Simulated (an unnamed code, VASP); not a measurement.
## Li2GeAs2 in VASP and in the unnamed code

Contents of INCAR:

```
SYSTEM = Li2GeAs2
ALGO     = Normal         ! electronic algorithm
EDIFF    = 1E-7           ! SCF threshold, eV
EDIFFG   = -0.04          ! ionic threshold
ENCUT    = 600            ! plane-wave cutoff, eV
GGA      = PE             ! functional
IBRION   = 2              ! ionic algorithm
ISIF     = 3              ! what is computed and relaxed
ISMEAR   = 0              ! smearing method
LASPH    = .True.         ! aspherical terms in the spheres
LCHARG   = .False.        ! write CHGCAR
LREAL    = .False.        ! projectors in reciprocal space
LWAVE    = .False.        ! write WAVECAR
NELM     = 80             ! most SCF steps
NSW      = 90             ! ionic steps
PREC     = Accurate       ! precision mode
SIGMA    = 0.1            ! smearing width, eV
```

The input KPOINTS:

```
k-points
0
Gamma
  6 6 2
  0 0 0
```

The input POSCAR:

```
Li2GeAs2
1.0
    3.6017492500      0.0000000000      0.0000000000
   -1.8008746200      3.1192063500      0.0000000000
    0.0000000000      0.0000000000      8.1099948900
Li Ge As
2 1 2
Direct
    0.3333333300      0.6666666700      0.5000000000
    0.6666666700      0.3333333300      0.5000000000
    0.0000000000      0.0000000000      0.5000000000
    0.0000000000      0.0000000000      0.8721511600
    0.0000000000      0.0000000000      0.1278488400
```

Input for the unnamed code:

```yaml
crystal:
  lattice:
    - [3.60174925, 0.0, 0.0]
    - [-1.80087462, 3.11920635, 0.0]
    - [0.0, 0.0, 8.10999489]
  atoms:
    - { symbol: Li, position: [0.33333333, 0.66666667, 0.5] }
    - { symbol: Li, position: [0.66666667, 0.33333333, 0.5] }
    - { symbol: Ge, position: [0.0, 0.0, 0.5] }
    - { symbol: As, position: [0.0, 0.0, 0.87215116] }
    - { symbol: As, position: [0.0, 0.0, 0.12784884] }
basis:
  ecutwfc: 420
kpoints:
  mp_grid: { grid: [6, 6, 2] }
hamiltonian:
  xc: pbe
scf:
  occupations: { method: gaussian, width: 0.1 }
  lower_state_search: "off"
output:
  forces: true
  stress: true
  eigenvalues: true
relax:
  adjacent_minimum: "off"
  f_tol: 0.04
  max_steps: 70
  cell: { stress_tol: 0.4 }
```

Alike in both runs: task relaxation of cell and atoms; functional PBE; k mesh 6 × 6 × 2; occupations gaussian, width 0.1 eV; no spin polarisation.

|  | VASP | unnamed code |
| --- | --- | --- |
| version | VASP 6.6.1 | unnamed code |
| potentials or method | VASP PAW PBE potentials, release 64 (Li_sv, Ge_d, As), cutoff 600 eV | scalar-relativistic, plane waves, PAW |
| valence electrons in the cell | 30 | 50 |

|  | VASP | unnamed code | unnamed code less VASP |
| --- | --- | --- | --- |
| gap on the k mesh at the Fermi level, each at its own relaxed structure (eV) | none | none | - |
| relaxed volume (Å³/atom) | 26.75 | 28.29 | +1.542 |
| relaxed length of the cell vector where the two differ most in proportion (Å) | 4.544 | 4.666 | +0.1216 |

A gap of «none» marks a metal or a gap that the smearing closes. One of these differences is far larger than is usual between the two programs; its cause wasn't traced. VASP's potentials hold 30 valence electrons a cell and the unnamed code's 50, so a difference there can come from the potentials and not from the codes.

The k mesh is coarse, so the values compare programs but aren't converged. Noted on VASP's run: the cutoff is under 1.25 times that of the potentials, so the pressure is a little rough; the volume moved by over 15 %.

Cost of the runs:

- unnamed code: 46 s of wall time on 1 thread of an Arm Neoverse V1, started by `dft run input.yaml --threads 1 --pin off --max-ram 2048MiB --backend cpu --events-out ev --progress --plain --runs-dir out`.

Each run was timed once on a shared host, so it is rough. The unnamed code's time covers its whole relaxation, of 12 steps. The unnamed code was a development build.
